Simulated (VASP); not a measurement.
Set up this calculation in VASP 6.6.1, as the native input.

| Item | Value |
| --- | --- |
| Task | single point |
| Functional | PBEsol |
| Potentials or basis | VASP PAW PBE potentials, release 64 (Ti_sv, C) |
| Cutoff | 520 eV |
| k mesh | 1 × 1 × 1 |
| Occupations | gaussian, width 0.1 eV |
| Spin | no spin polarisation |
| Dipole correction | no |
| Further INCAR settings | ALGO = Normal; EDIFF = 1e-06; NBANDS = 21 |

The structure of Ti2C lies in POSCAR:

```
Ti2C
1.0
    1.4761162702      0.8900916085      4.8379157671
   -1.5716777868      0.9006490665      4.8665503638
   -0.0386377315     -1.7868934050      4.8515221397
Ti C
2 1
Direct
    0.2496913355      0.2362156932      0.2622527162
    0.7543698795      0.7512932255      0.7547876511
    0.5125052711      0.5061852794      0.4972614912
```

These files were run (other wordings do the same):

INCAR

```
SYSTEM = Ti2C
ALGO = Normal
EDIFF = 1E-6
ENCUT = 520
GGA = PS
ISIF = 2
ISMEAR = 0
LASPH = .TRUE.
LCHARG = .TRUE.
LELF = .TRUE.
LREAL = .FALSE.
LVHAR = .TRUE.
LWAVE = .FALSE.
NBANDS = 21
NELM = 60
PREC = Accurate
SIGMA = 0.1
```

KPOINTS

```
k-points
0
G
  1 1 1
  0 0 0
```

Potentials or basis: VASP PAW PBE potentials, release 64 (Ti_sv, C).

Launch:

```sh
$ cat potpaw_PBE.64/Ti_sv/POTCAR potpaw_PBE.64/C/POTCAR > POTCAR
$ mpirun -np 1 vasp_gam > vasp.out
```

It gave:

- Pressure: 10.2 GPa
- Largest force: 7.207 eV/Å

Caveat: the k points lie up to 2.42 Å⁻¹ apart, too coarse for converged energies, forces and pressures; the PAW data sets were made with another functional, which shifts forces and pressure a little.

It took 7.7 s on 1 thread of Intel(R) Xeon(R) 6975P-C (Granite Rapids), on a shared host, peak memory 0.22 GiB.
